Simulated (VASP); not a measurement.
A run of VASP 6.6.1 is set up as follows.

The input INCAR:

```
SYSTEM = Ge2BiP3
  PREC = Accurate
  ENCUT = 520
  EDIFF = 1E-6
  ISMEAR = 0
  SIGMA = 0.2
  LREAL = .False.
  LASPH = .True.
  NELM = 80
  ALGO = Normal
  ISIF = 2
  LWAVE = .False.
  LCHARG = .False.
  GGA = PE
  NBANDS = 70
```

File KPOINTS:

```
regular mesh
0
Gamma
  6 6 2
  0 0 0
```

Contents of POSCAR:

```
Ge2BiP3
1.0
    3.7784527153      0.0000000000      0.0000000000
    0.0000000000      3.7784527153      0.0000000000
    0.0000000000      0.0000000000     18.6386072786
Ge Bi P
4 2 6
Direct
    0.5000000000      0.0000000000      0.3100200821
    0.5000000000      0.0000000000      0.8100200821
    0.0000000000      0.5000000000      0.1899799179
    0.0000000000      0.5000000000      0.6899799179
    0.5000000000      0.5000000000      0.0000000000
    0.5000000000      0.5000000000      0.5000000000
    0.5000000000      0.0000000000      0.1790171324
    0.5000000000      0.0000000000      0.6790171324
    1.0000000000      0.5000000000      0.3209828676
    0.0000000000      0.5000000000      0.8209828676
    0.0000000000      0.0000000000      0.0000000000
    0.0000000000      0.0000000000      0.5000000000
```

Potentials or basis: VASP PAW PBE potentials, release 64 (Ge_d, Bi_d, P).

The run is started by

```sh
$ cat potpaw_PBE.64/Ge_d/POTCAR potpaw_PBE.64/Bi_d/POTCAR potpaw_PBE.64/P/POTCAR > POTCAR
$ mpirun -np 1 vasp_std > vasp.out
```

(1) Predict the largest force.

(2) What does it give for the pressure?

## Answers

(1) 0.257 eV/Å.

(2) -0.2 GPa.

Caveat: this functional lacks dispersion, which binds layers or chains, so the pressure and a relaxed spacing across them are unreliable.

The PBE single point behind this (12 atoms in its input) took 6.3 min on one MPI rank of Intel Xeon 8481C. The host was shared, so the time is rough.
